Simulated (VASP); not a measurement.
# TiTe: single point with PBE+U

Crystal: TiTe.

```xyz
2
Lattice="0.0000 3.0501 3.0501 3.0501 0.0000 3.0501 3.0501 3.0501 0.0000" Properties=species:S:1:pos:R:3 pbc="T T T"
Ti    3.0501    3.0501    3.0501
Te    0.0000    0.0000    0.0000
```

```yaml
Program: VASP 6.6.1
Task: single point
Functional: PBE
Potentials_or_basis: VASP PAW PBE potentials, release 64 (Ti_sv, Te)
Cutoff: 500 eV
k_mesh: 5 × 5 × 5
Occupations: gaussian, width 0.05 eV
Spin: collinear spin
Starting_moments: "[1.95, -0.03] μB"
Hubbard_terms: Ti d U = 8.0 eV, J = 0.5 eV
Dipole_correction: no
LDAUTYPE: 1
Hund's_J: 0.5
Further_INCAR_settings: ALGO = Normal; EDIFF = 1e-06; NBANDS = 20
```

```json
{"Pressure": "-1.3 GPa", "Band gap on the k mesh": "zero (filled and empty bands overlap)", "Net moment": "2.00 μB per cell", "Site moments": "Ti +1.72; Te -0.10 μB", "Valence electrons inside the program's atomic spheres": "Ti 10.03; Te 3.47"}
```

Levels at points of the mesh, in eV from the Fermi level:
Spin up:
```tsv
k point	band 7	band 8	band 9	band 10	band 11	band 12	band 13	band 14
(0.00, 0.00, 0.00)	-0.80	-0.80	-0.39	-0.39	-0.39	2.16	2.84	2.84
```
Spin down:
| k point | band 4 | band 5 | band 6 | band 7 | band 8 | band 9 | band 10 | band 11 | band 12 | band 13 |
| --- | --- | --- | --- | --- | --- | --- | --- | --- | --- | --- |
| (0.00, 0.00, 0.00) | -32.30 | -11.49 | -0.48 | -0.48 | -0.48 | 2.86 | 3.34 | 3.34 | 3.46 | 3.46 |

Eigenvalues of the final occupation matrices:
```tsv
site	spin	trace	eigenvalues
site 1 d	1	1.80	0.05 0.05 0.57 0.57 0.57
site 1 d	2	0.10	0.01 0.01 0.01 0.04 0.04
```

It took 13 s on 1 thread of Intel(R) Xeon(R) 6975P-C (Granite Rapids), on a shared host, peak memory 0.2 GiB.

Caveat: spin-orbit coupling is left out, which moves the levels of the heavy elements; the U is typed as a test and isn't derived for this compound.
